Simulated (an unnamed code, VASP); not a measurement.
Two plane-wave programs on ScSi2

Contents of INCAR:

```
PREC = Accurate
ENCUT = 500
EDIFF = 1E-6
ISMEAR = 0
SIGMA = 0.1
LREAL = False
LASPH = True
NELM = 120
ALGO = Normal
ISIF = 2
LWAVE = False
LCHARG = False
GGA = PE
NBANDS = 16
GGA_COMPAT = False
```

The input KPOINTS:

```
regular mesh
0
Gamma
  12 12 14
```

File POSCAR:

```
ScSi2
1.0
    4.0385282415      0.0000000000      0.0000000000
   -2.0192641207      3.4974680510      0.0000000000
    0.0000000000      0.0000000000      3.6030296988
Sc Si
1 2
Direct
    0.0000000000      0.0000000000      0.0000000000
    0.3333333333      0.6666666667      0.5000000000
    0.6666666667      0.3333333333      0.5000000000
```

Input for the unnamed code:

```yaml
crystal:
  lattice:
    - [4.0385282415, 0.0, 0.0]
    - [-2.0192641207, 3.497468051, 0.0]
    - [0.0, 0.0, 3.6030296988]
  atoms:
    - { symbol: Sc, position: [0.0, 0.0, 0.0] }
    - { symbol: Si, position: [0.3333333333, 0.6666666667, 0.5] }
    - { symbol: Si, position: [0.6666666667, 0.3333333333, 0.5] }
basis:
  ecutwfc: 420
kpoints:
  mp_grid: { grid: [12, 12, 14] }
hamiltonian:
  xc: pbe
scf:
  occupations: { method: gaussian, width: 0.1 }
  lower_state_search: "off"
output:
  forces: true
  eigenvalues: true
  stress: true
```

Alike in both runs: task single point; functional PBE; k mesh 12 × 12 × 14; occupations gaussian, width 0.1 eV; no spin polarisation.

```csv
,VASP,unnamed code
version,VASP 6.6.1,unnamed code
potentials or method,"VASP PAW PBE potentials, release 64 (Sc_sv, Si)","scalar-relativistic, plane waves, PAW"
plane-wave cutoff (eV),500,420
valence electrons in the cell,19,19
```

The unnamed code gave:

```
gap on the k mesh at the Fermi level (eV)                     : none
pressure (GPa)                                                : 0.0
traceless stress, the component that is largest in VASP (GPa) : 0.01
```

Estimate VASP's values.

gap on the k mesh at the Fermi level (eV): none; pressure (GPa): 0.0; traceless stress, the component that is largest in VASP (GPa): 0.10.

A gap of «none» marks a metal or a gap that the smearing closes.

Run times:

- unnamed code: 9.2 s of wall time on 1 thread of an Arm Neoverse V1, started by `dft run input.yaml --threads 1 --pin off --max-ram 2560MiB --backend cpu --events-out ev --progress --plain --runs-dir out`.

Each time is that of a single run on a host shared with other jobs, which can slow it. A run may also have computed things that aren't shown. The unnamed code was a development build.
